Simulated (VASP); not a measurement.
Runs of VASP 6.6.1 on ZnSe (zincblende type). The structure is that of space group F-43m (No. 216), or close to it. The cells are those of the table. 

| task | cell | k mesh for the DOS | occupations for the DOS | gap on the mesh (eV) | pressure (GPa) |
| --- | --- | --- | --- | --- | --- |
| single point | a = 3.763 Å, angles 60.0°, 2 atoms | - | - | (b) | 21.5 |
| single point | a = 3.321 Å, angles 60.0°, 2 atoms | - | - | 1.15 | 133.0 |
| single point | a = 3.493 Å, angles 60.0°, 2 atoms | - | - | (c) | 70.6 |
| single point | a = 3.885 Å, angles 60.0°, 2 atoms | - | - | 1.68 | (a) |

Alike in all rows: level PBE; potentials or basis VASP PAW PBE potentials, release 64 (Zn, Se); no spin polarisation; k mesh 11 × 11 × 11; cutoff (eV) 520; smearing fermi-dirac 0.1 eV.

Q: Fill in the values left out.

A: (a) 10.0; (b) 2.11; (c) 1.76.

A k mesh can miss the band edges, and the runs leave out spin-orbit coupling on Se.

Cost: 4 timed runs behind this (PBE single point; inputs of 2 atoms) took 67 to 87 s of wall time each, on one MPI rank of AMD EPYC 7R13. Launch command: `mpirun -np 1 vasp_std > vasp.out`. The hosts were shared, so the times are rough.
